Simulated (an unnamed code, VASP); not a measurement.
# Two plane-wave programs on InP

```
CELL_PARAMETERS angstrom
0.00000 2.97874 2.80352
2.80352 0.00000 2.80352
2.80352 2.97874 0.00000
ATOMIC_POSITIONS crystal
In 0.00000 0.00000 0.00000
P 0.75000 0.75000 0.75000
```

Alike in both runs: task single point; functional LDA; k mesh 12 × 12 × 12; occupations gaussian, width 0.05 eV; no spin polarisation.

|  | VASP | unnamed code |
| --- | --- | --- |
| version | VASP 6.6.1 | unnamed code |
| potentials or method | VASP PAW LDA potentials, release 64 (In_d, P), cutoff 520 eV | scalar-relativistic, plane waves, PAW |
| valence electrons in the cell | 18 | 18 |

```tsv
	VASP	unnamed code	unnamed code less VASP
gap on the k mesh at the Fermi level (eV)	0.77	0.74	-0.031
least direct gap on the mesh (eV)	0.77	0.74	-0.031
pressure (GPa)	4.3	4.3	-0.02
traceless stress, the component that is largest in VASP (GPa)	-1.92	-1.92	-0.006
```

LDA's correlation is that of Perdew and Zunger in VASP and of Perdew and Wang (1992) in the unnamed code.

How long it took:

- unnamed code: 5.4 s of wall time on 1 thread of an Intel Xeon 6975P-C (Granite Rapids), started by `dft run input.yaml --threads 1 --pin off --max-ram 2048MiB --backend cpu --events-out ev --progress --plain --runs-dir out`.

Each run was timed once on a host shared with other jobs, which can slow it. A run may also have computed things that aren't shown. The unnamed code was a development build. These times show the scale of the cost.
